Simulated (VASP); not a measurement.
# BN (P6_3mc) in VASP: vibrations by perturbation theory with PBE

Aim: the vibrations by perturbation theory of BN with PBE.

All numbers are computed with VASP 6.6.1; they aren't measurements. Logs are shortened: lines on timing, memory, paths and dates and some standing lists are left out, and cuts for length are marked.

## 1. The cell of the first run

Symmetry: P6_3mc, No. 186, hexagonal system. The conventional cell has a = 2.555 Å, b = 2.555 Å, c = 4.225 Å, α = 90.00°, β = 90.00°, γ = 120.00°. B (site symmetry 3m) has 4 N at 1.57 to 1.58 Å within 2.1 Å. N (site symmetry 3m) has 4 B at 1.57 to 1.58 Å within 2.1 Å.

## 2. Vibrations by perturbation theory, PBE

Input file INCAR:

```
SYSTEM = BN
PREC     = Accurate       ! precision mode
ENCUT    = 600            ! plane-wave cutoff, eV
EDIFF    = 1E-8           ! SCF threshold, eV
ISMEAR   = 0              ! smearing method
SIGMA    = 0.05           ! smearing width, eV
LREAL    = .FALSE.        ! projectors in reciprocal space
LASPH    = .TRUE.         ! aspherical terms in the spheres
NELM     = 120            ! most SCF steps
ALGO     = Normal         ! electronic algorithm
ISIF     = 2              ! what is computed and relaxed
LWAVE    = .FALSE.        ! write WAVECAR
LCHARG   = .FALSE.        ! write CHGCAR
GGA      = PE             ! functional
NBANDS   = 26             ! bands
IBRION   = 8              ! ionic algorithm
NSW      = 1              ! ionic steps
GGA_COMPAT= .FALSE.      
KPAR     = 4
```

Input file KPOINTS:

```
Automatic mesh
0
G
  10 6 6
  0 0 0
```

Input file POSCAR:

```
BN
1.0
   -2.5545800964      0.0000000000      0.0000000000
    0.0000000000      0.0000000000     -4.2245145354
    0.0000000001     -4.4246625189      0.0000000000
B N
4 4
Direct
    0.0000000000      0.0001941452      0.3333333333
    0.5000000000      0.0001941452      0.8333333333
    0.5000000000      0.5001941452      0.1666666667
    0.0000000000      0.5001941452      0.6666666667
    0.0000000000      0.3748058548      0.3333333333
    0.5000000000      0.3748058548      0.8333333333
    0.5000000000      0.8748058548      0.1666666667
    0.0000000000      0.8748058548      0.6666666667
```

Potentials or basis: VASP PAW PBE potentials, release 64 (B, N).

Launch:

```
cat potpaw_PBE.64/B/POTCAR potpaw_PBE.64/N/POTCAR > POTCAR
mpirun -np 4 vasp_std > vasp.out
```

OUTCAR:

```text
SYSTEM = BN
   PREC = Accurate
   ENCUT = 600
   EDIFF = 1E-8
   ISMEAR = 0
   LREAL = .FALSE.
   LASPH = .TRUE.
   NELM = 120
   ISIF = 2
   GGA = PE
   IBRION = 8
   NSW = 1

 ion  position               nearest neighbor table
   1  0.000  0.000  0.333-   7 1.57   7 1.57   8 1.57   5 1.58
   2  0.500  0.000  0.833-   8 1.57   8 1.57   7 1.57   6 1.58
   3  0.500  0.500  0.167-   5 1.57   5 1.57   6 1.57   7 1.58
   4  0.000  0.500  0.667-   6 1.57   6 1.57   5 1.57   8 1.58
   5  0.000  0.375  0.333-   3 1.57   3 1.57   4 1.57   1 1.58
   6  0.500  0.375  0.833-   4 1.57   4 1.57   3 1.57   2 1.58
   7  0.500  0.875  0.167-   1 1.57   1 1.57   2 1.57   3 1.58
   8  0.000  0.875  0.667-   2 1.57   2 1.57   1 1.57   4 1.58

  LATTYP: Found a simple orthorhombic cell.
 ALAT       =     2.5545800964
 B/A-ratio  =     1.6537021256
 C/A-ratio  =     1.7320508075

  Lattice vectors:

 A1 = (  -2.5545800964,   0.0000000000,   0.0000000000)
 A2 = (   0.0000000000,   0.0000000000,  -4.2245145354)
 A3 = (   0.0000000001,  -4.4246625189,   0.0000000000)

Analysis of symmetry for initial positions (statically):
=====================================================================
 Subroutine PRICEL returns following result:

  LATTYP: Found a hexagonal cell.
 ALAT       =     2.5545800963
 C/A-ratio  =     1.6537021256

  Lattice vectors:

 A1 = (  -1.2772900482,  -2.2123312595,   0.0000000000)
 A2 = (  -1.2772900482,   2.2123312594,   0.0000000000)
 A3 = (   0.0000000000,   0.0000000000,  -4.2245145354)

   2 primitive cells build up your supercell.

 Routine SETGRP: Setting up the symmetry group for a
 simple orthorhombic supercell.

[... 947 lines left out ...]
------------------------ aborting loop because EDIFF is reached ----------------------------------------

 INTERNAL STRAIN TENSOR  FOR ION    5  DIRECTION 3   (eV/Angst):
 -----------------------------------------------------------------------------
    -1.09463  0.00000  0.00000
     0.00000 -1.09177 -0.00666
    -0.00000  0.00460 -0.06301

 INTERNAL STRAIN TENSOR FOR ION    8 for displacements in x,y,z  (eV/Angst):
          X           Y           Z          XY          YZ          ZX
  --------------------------------------------------------------------------------
  x     0.00000    -0.00000    -0.00000    -4.32569     0.00000    -2.25061
  y    -4.37712     4.37342     0.00269    -0.00000    -2.30852     0.00000
  z    -1.09463    -1.09177    -0.06301     0.00000    -0.00460    -0.00000

 SECOND DERIVATIVES (NOT SYMMETRIZED)
 ------------------------------------
               1X          1Y          1Z          2X          2Y          2Z          3X          3Y          3Z          4X          4Y          4Z          5X          5Y          5Z          6X          6Y          6Z          7X          7Y          7Z          8X          8Y          8Z
  1X   -25.100983    0.000000    0.000000    0.542160   -0.000000   -0.000000   -0.081553   -0.000000   -0.000000    0.226428    0.000000    0.000000    4.774486   -0.000000    0.000000    0.033902    0.000000   -0.000000   15.640525   -0.000000   -0.000000    3.965035   -0.000000    0.000000
  1Y     0.000000  -33.667777   -1.297686   -0.000000    9.110552    1.297537   -0.000000    0.894732    0.705405    0.000000   -0.751127   -0.705270   -0.000000    5.793190   -0.383711    0.000000   -0.990381    0.377438   -0.000000   10.690026    1.409093   -0.000000    8.920785   -1.402807
  1Z     0.000000   -1.300563  -31.532431   -0.000000    1.301950   -2.874916    0.000000   -0.701079    7.106425   -0.000000    0.702904    4.446283   -0.000000    0.065222    7.842026    0.000000   -0.066670    0.492495   -0.000000    2.376020    9.674139    0.000000   -2.377784    4.845978
  2X     0.542160   -0.000000   -0.000000  -25.100983    0.000000    0.000000    0.226428    0.000000    0.000000   -0.081553   -0.000000   -0.000000    0.033902    0.000000   -0.000000    4.774486   -0.000000    0.000000    3.965035   -0.000000    0.000000   15.640525   -0.000000   -0.000000
  2Y    -0.000000    9.110552    1.297537    0.000000  -33.667777   -1.297686    0.000000   -0.751127   -0.705270   -0.000000    0.894732    0.705405    0.000000   -0.990381    0.377438   -0.000000    5.793190   -0.383711   -0.000000    8.920785   -1.402807   -0.000000   10.690026    1.409093
  2Z    -0.000000    1.301950   -2.874916    0.000000   -1.300563  -31.532431   -0.000000    0.702904    4.446283    0.000000   -0.701079    7.106425    0.000000   -0.066670    0.492495   -0.000000    0.065222    7.842026    0.000000   -2.377784    4.845978   -0.000000    2.376020    9.674139
  3X    -0.081553   -0.000000    0.000000    0.226428    0.000000   -0.000000  -25.100983    0.000000   -0.000000    0.542160   -0.000000    0.000000   15.640525   -0.000000    0.000000    3.965035   -0.000000   -0.000000    4.774486   -0.000000   -0.000000    0.033902    0.000000    0.000000
  3Y    -0.000000    0.894732   -0.705405    0.000000   -0.751127    0.705270    0.000000  -33.667777    1.297686   -0.000000    9.110552   -1.297537   -0.000000   10.690026   -1.409093   -0.000000    8.920785    1.402807   -0.000000    5.793190    0.383711    0.000000   -0.990381   -0.377438
  3Z    -0.000000    0.701079    7.106425    0.000000   -0.702904    4.446283   -0.000000    1.300563  -31.532431    0.000000   -1.301950   -2.874916    0.000000   -2.376020    9.674139   -0.000000    2.377784    4.845978    0.000000   -0.065222    7.842026   -0.000000    0.066670    0.492495
  4X     0.226428    0.000000   -0.000000   -0.081553   -0.000000    0.000000    0.542160   -0.000000    0.000000  -25.100983    0.000000   -0.000000    3.965035   -0.000000   -0.000000   15.640525   -0.000000    0.000000    0.033902    0.000000    0.000000    4.774486   -0.000000   -0.000000
  4Y     0.000000   -0.751127    0.705270   -0.000000    0.894732   -0.705405   -0.000000    9.110552   -1.297537    0.000000  -33.667777    1.297686   -0.000000    8.920785    1.402807   -0.000000   10.690026   -1.409093    0.000000   -0.990381   -0.377438   -0.000000    5.793190    0.383711
  4Z     0.000000   -0.702904    4.446283   -0.000000    0.701079    7.106425    0.000000   -1.301950   -2.874916   -0.000000    1.300563  -31.532431   -0.000000    2.377784    4.845978    0.000000   -2.376020    9.674139   -0.000000    0.066670    0.492495    0.000000   -0.065222    7.842026
  5X     4.783700   -0.000000   -0.000000    0.024898    0.000000    0.000000   15.647733   -0.000000    0.000000    3.964654   -0.000000   -0.000000  -27.193016    0.000000   -0.000000    2.328766   -0.000000    0.000000    1.087191    0.000000   -0.000000   -0.643926   -0.000000    0.000000
  5Y    -0.000000    5.803802    0.060597    0.000000   -0.996891   -0.060860   -0.000000   10.702698   -2.376028   -0.000000    8.902949    2.377058    0.000000  -36.142232    0.525251   -0.000000   11.286905   -0.520058    0.000000   -0.513153    1.153926   -0.000000    0.955921   -1.159887
  5Z     0.000000   -0.379634    7.820003   -0.000000    0.378412    0.455192    0.000000   -1.410423    9.701747   -0.000000    1.408599    4.871827   -0.000000    0.526609  -36.260616    0.000000   -0.524872   -0.621359    0.000000   -1.163611    9.346242   -0.000000    1.164919    4.686965
  6X     0.024898    0.000000    0.000000    4.783700   -0.000000   -0.000000    3.964654   -0.000000   -0.000000   15.647733   -0.000000    0.000000    2.328766   -0.000000    0.000000  -27.193016    0.000000   -0.000000   -0.643926   -0.000000    0.000000    1.087191    0.000000   -0.000000
  6Y     0.000000   -0.996891   -0.060860   -0.000000    5.803802    0.060597   -0.000000    8.902949    2.377058   -0.000000   10.702698   -2.376028   -0.000000   11.286905   -0.520058    0.000000  -36.142232    0.525251   -0.000000    0.955921   -1.159887    0.000000   -0.513153    1.153926
  6Z    -0.000000    0.378412    0.455192    0.000000   -0.379634    7.820003   -0.000000    1.408599    4.871827    0.000000   -1.410423    9.701747    0.000000   -0.524872   -0.621359   -0.000000    0.526609  -36.260616   -0.000000    1.164919    4.686965    0.000000   -1.163611    9.346242
  7X    15.647733   -0.000000   -0.000000    3.964654   -0.000000    0.000000    4.783700   -0.000000    0.000000    0.024898    0.000000   -0.000000    1.087191    0.000000    0.000000   -0.643926   -0.000000   -0.000000  -27.193016    0.000000    0.000000    2.328766   -0.000000   -0.000000
  7Y    -0.000000   10.702698    2.376028   -0.000000    8.902949   -2.377058   -0.000000    5.803802   -0.060597    0.000000   -0.996891    0.060860    0.000000   -0.513153   -1.153926   -0.000000    0.955921    1.159887    0.000000  -36.142232   -0.525251   -0.000000   11.286905    0.520058
  7Z    -0.000000    1.410423    9.701747    0.000000   -1.408599    4.871827   -0.000000    0.379634    7.820003    0.000000   -0.378412    0.455192   -0.000000    1.163611    9.346242    0.000000   -1.164919    4.686965    0.000000   -0.526609  -36.260616   -0.000000    0.524872   -0.621359
  8X     3.964654   -0.000000    0.000000   15.647733   -0.000000   -0.000000    0.024898    0.000000   -0.000000    4.783700   -0.000000    0.000000   -0.643926   -0.000000   -0.000000    1.087191    0.000000    0.000000    2.328766   -0.000000   -0.000000  -27.193016    0.000000    0.000000
  8Y    -0.000000    8.902949   -2.377058   -0.000000   10.702698    2.376028    0.000000   -0.996891    0.060860   -0.000000    5.803802   -0.060597   -0.000000    0.955921    1.159887    0.000000   -0.513153   -1.153926   -0.000000   11.286905    0.520058    0.000000  -36.142232   -0.525251
  8Z     0.000000   -1.408599    4.871827   -0.000000    1.410423    9.701747    0.000000   -0.378412    0.455192   -0.000000    0.379634    7.820003    0.000000   -1.164919    4.686965   -0.000000    1.163611    9.346242   -0.000000    0.524872   -0.621359    0.000000   -0.526609  -36.260616

 Eigenvectors and eigenvalues of the dynamical matrix
 ----------------------------------------------------

   1 f  =   33.327220 THz   209.401099 2PiTHz 1111.676397 cm-1   137.830245 meV
             X         Y         Z           dx          dy          dz
      0.000000 -1.474888 -0.000820     0.000000   -0.369511   -0.151504
     -1.277290 -3.687219 -0.000820    -0.000000    0.369511    0.151504
     -1.277290 -0.737444 -2.113077     0.000000   -0.369511    0.151504
      0.000000 -2.949775 -2.113077    -0.000000    0.369511   -0.151504
      0.000000 -1.474888 -1.583373    -0.000000    0.299404   -0.029420
     -1.277290 -3.687219 -1.583373     0.000000   -0.299404    0.029420
     -1.277290 -0.737444 -3.695630    -0.000000    0.299404    0.029420
      0.000000 -2.949775 -3.695630     0.000000   -0.299404   -0.029420
[... 243 lines left out ...]
  24 f/i=    0.002235 THz     0.014041 2PiTHz    0.074539 cm-1     0.009242 meV
             X         Y         Z           dx          dy          dz
      0.000000 -1.474888 -0.000820     0.330071   -0.000000    0.000000
     -1.277290 -3.687219 -0.000820     0.330071   -0.000000    0.000000
     -1.277290 -0.737444 -2.113077     0.330071   -0.000000    0.000000
      0.000000 -2.949775 -2.113077     0.330071   -0.000000    0.000000
      0.000000 -1.474888 -1.583373     0.375570   -0.000000    0.000000
     -1.277290 -3.687219 -1.583373     0.375570   -0.000000    0.000000
     -1.277290 -0.737444 -3.695630     0.375570   -0.000000    0.000000
      0.000000 -2.949775 -3.695630     0.375570   -0.000000    0.000000

--------------------------------------------------------------------------------------------------------

 ELASTIC MODULI CONTR FROM IONIC RELAXATION (kBar)
 Direction    XX          YY          ZZ          XY          YZ          ZX
 --------------------------------------------------------------------------------
 XX        -111.1121     97.0138     -0.3824      0.0000      0.0000     -0.0000
 YY          97.0138   -111.0994     -0.3727      0.0000      0.0000      0.0000
 ZZ          -0.3824     -0.3727     -0.0222      0.0000      0.0000     -0.0000
 XY           0.0000      0.0000      0.0000   -101.4525      0.0000     -0.0000
 YZ           0.0000     -0.0000      0.0000      0.0000    -29.3332      0.0000
 ZX          -0.0000      0.0000     -0.0000     -0.0000      0.0000    -26.3818
 --------------------------------------------------------------------------------
```

Wall time 17 min (4 MPI ranks of Oxide Virtual Turin-like, shared host); peak memory 0.59 GiB.

Results:

```yaml
Highest_phonon_frequency_at_Γ_LO-TO_splitting_left_out: 1112 cm⁻¹
```

Phonon frequencies in cm⁻¹ (negative: imaginary):
```tsv
q point	frequencies
(0.000, 0.000, 0.000)	0 0 0 472 472 478 597 684 826 860 867 881 941 943 943 955 982 1003 1009 1043 1043 1079 1111 1112
```
